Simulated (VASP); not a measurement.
# Mg33O32 (a cell with a defect): single point with HSE06

The system is Mg33O32 (a cell with a defect).

```
O Mg
1.0
     8.42881    0.00000    0.00000
     0.00000    8.42881    0.00000
     0.00000    0.00000    8.42881
O Mg
32 33
Direct
  0.25062 0.99953 0.00019
  0.24699 0.99218 0.50330
  0.24710 0.50272 0.99287
  0.24718 0.50182 0.50225
  0.75087 0.99921 0.99982
  0.75055 0.99935 0.49993
  0.75054 0.49934 0.99997
  0.75794 0.50286 0.50335
  0.00036 0.24990 0.99997
  0.99246 0.24657 0.50340
  0.99996 0.75011 0.99972
  0.00038 0.74953 0.50002
  0.50347 0.24637 0.99183
  0.50373 0.24529 0.50578
  0.50010 0.74970 0.99983
  0.50325 0.75762 0.50341
  0.00041 0.99937 0.25051
  0.99995 0.99911 0.75073
  0.99257 0.50279 0.24716
  0.00042 0.49938 0.75016
  0.50345 0.99129 0.24685
  0.50004 0.99921 0.75036
  0.50352 0.50497 0.24615
  0.50321 0.50290 0.75814
  0.24534 0.24692 0.24728
  0.24694 0.24666 0.75803
  0.24704 0.75731 0.24720
  0.25054 0.74947 0.75014
  0.75870 0.24637 0.24683
  0.75071 0.24989 0.75038
  0.75072 0.74973 0.25046
  0.75075 0.74991 0.75053
  0.00027 0.99939 0.00003
  0.99464 0.99379 0.50100
  0.99477 0.50038 0.99451
  0.99971 0.50019 0.50079
  0.50093 0.99325 0.99385
  0.50090 0.99916 0.50103
  0.50090 0.50043 0.99971
  0.53166 0.53166 0.53210
  0.24959 0.24909 0.99985
  0.21884 0.21886 0.53159
  0.24961 0.75520 0.99457
  0.24962 0.75001 0.50070
  0.75675 0.24906 0.99388
  0.75051 0.24890 0.50094
  0.75062 0.74976 0.99997
  0.75633 0.75548 0.50087
  0.24966 0.99931 0.24973
  0.24961 0.99384 0.75593
  0.21917 0.53068 0.21975
  0.24970 0.50007 0.75052
  0.75672 0.99329 0.24967
  0.75058 0.99935 0.75036
  0.75052 0.50031 0.24952
  0.75630 0.50027 0.75607
  0.99967 0.24902 0.24961
  0.99462 0.24893 0.75599
  0.99474 0.75527 0.24956
  0.00019 0.74975 0.75040
  0.53360 0.21635 0.21682
  0.50092 0.24884 0.75080
  0.50091 0.75025 0.24943
  0.50094 0.75552 0.75612
  0.37784 0.37307 0.37418
```

```yaml
Program: VASP 6.6.1
Task: single point
Functional: HSE06
Potentials_or_basis: VASP PAW PBE potentials, release 64 (O, Mg)
Cutoff: 520 eV
k_mesh: 1 × 1 × 1, shifted
Occupations: fermi-dirac, width 0.05 eV
Spin: no spin polarisation
```

The pressure is 9.1 GPa, the largest force is 0.150 eV/Å and the band gap on the k mesh is 1.47 eV.

Forces in eV/Å, atoms in the order of the input:
```
O   -0.014 -0.054 -0.052
O   -0.052 -0.015  0.060
O   -0.056  0.055 -0.010
O   -0.072  0.075  0.065
O    0.016 -0.027 -0.027
O    0.060 -0.049  0.018
O    0.059  0.015 -0.045
O    0.013  0.052  0.058
O   -0.050 -0.013 -0.053
O   -0.001 -0.043  0.057
O   -0.017  0.009 -0.018
O   -0.035  0.046  0.014
O    0.050 -0.052 -0.023
O    0.041 -0.050  0.085
O    0.009  0.061 -0.048
O    0.041  0.001  0.056
O   -0.046 -0.058 -0.011
O   -0.019 -0.026  0.011
O    0.006  0.058 -0.044
O   -0.036  0.013  0.049
O    0.052 -0.022 -0.049
O    0.011 -0.056  0.057
O    0.031  0.088 -0.054
O    0.046  0.055 -0.001
O   -0.111 -0.068 -0.074
O   -0.051 -0.047 -0.004
O   -0.056 -0.004 -0.040
O   -0.016  0.043  0.042
O    0.017 -0.053 -0.045
O    0.056 -0.018  0.045
O    0.056  0.044 -0.013
O    0.032  0.027  0.026
Mg   0.015  0.020  0.019
Mg   0.012  0.019 -0.026
Mg   0.008 -0.023  0.013
Mg   0.004 -0.011 -0.011
Mg  -0.019  0.012  0.014
Mg  -0.008  0.018 -0.014
Mg  -0.007 -0.010  0.021
Mg   0.015  0.004  0.005
Mg   0.007  0.007  0.030
Mg   0.003 -0.002 -0.018
Mg   0.020 -0.008  0.006
Mg   0.013 -0.005 -0.003
Mg  -0.010  0.018  0.008
Mg  -0.013  0.013 -0.005
Mg  -0.019 -0.017  0.020
Mg  -0.021 -0.017 -0.023
Mg   0.003  0.029  0.002
Mg   0.018  0.009 -0.010
Mg   0.003 -0.015 -0.008
Mg   0.008  0.000  0.000
Mg  -0.009  0.007  0.013
Mg  -0.018  0.020 -0.015
Mg  -0.013 -0.001  0.009
Mg  -0.018 -0.020 -0.017
Mg   0.015  0.001  0.000
Mg   0.004  0.016 -0.010
Mg   0.000 -0.005  0.012
Mg   0.015 -0.015 -0.015
Mg   0.000 -0.010 -0.010
Mg   0.003  0.008 -0.005
Mg   0.005 -0.009  0.005
Mg  -0.017 -0.015 -0.014
Mg   0.037 -0.004 -0.007
```

Levels at points of the mesh, in eV from the valence-band top:
```
           k point  band 126  band 127  band 128  band 129  band 130  band 131  band 132  band 133
(0.25, 0.25, 0.25)     -7.18     -6.87     -6.87      0.00      1.49      1.96      2.02      2.51
```

Run time: 57 min on 1 × NVIDIA H100 80GB with 1 thread of AMD EPYC 7R13 Processor (Zen 3) (shared host), peak memory 1.6 GiB.

Caveat: the PAW data sets were made with another functional, which shifts forces and pressure a little.
